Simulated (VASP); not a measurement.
# Nb2N: single point with PBE+D3(BJ)

Nb2N, a slab with vacuum:

```xyz
3
Lattice="3.0530 0.0000 0.0000 -1.5265 2.6440 0.0000 0.0000 0.0000 30.0000" Properties=species:S:1:pos:R:3 pbc="T T T"
Nb    0.0000    1.7627   16.1320
Nb    1.5265    0.8813   13.8680
N     0.0000    0.0000   15.0000
```

| Item | Value |
| --- | --- |
| Program | VASP 6.6.1 |
| Task | single point |
| Functional | PBE |
| Dispersion | D3(BJ) |
| Potentials or basis | VASP PAW PBE potentials, release 64 (Nb_sv, N) |
| Cutoff | 520 eV |
| k mesh | 15 × 15 × 1 |
| Occupations | gaussian, width 0.1 eV |
| Spin | no spin polarisation |
| Dipole correction | yes |
| Further INCAR settings | ALGO = Normal; EDIFF = 1e-06; NBANDS = 22; NELMDL = -8 |

The largest force is 0.652 eV/Å and the band gap on the k mesh is zero (an odd number of electrons rules out a gap without spin polarisation). The dispersion energy per atom is -0.334 eV.

Forces in eV/Å, atoms in the order of the input:
```
Nb   0.000  0.000  0.652
Nb   0.000  0.000 -0.652
N    0.000  0.000  0.000
```

Levels at points of the mesh, in eV from the Fermi level:
| k point | band 11 | band 12 | band 13 | band 14 | band 15 | band 16 | band 17 | band 18 | band 19 | band 20 |
| --- | --- | --- | --- | --- | --- | --- | --- | --- | --- | --- |
| (0.00, 0.00, 0.00) | -6.63 | -6.63 | -1.70 | -0.87 | -0.87 | -0.81 | -0.67 | 1.09 | 1.09 | 1.51 |

Wall time 8.6 min on 1 thread of Intel Xeon 8259CL, on a shared host, peak memory 0.42 GiB.
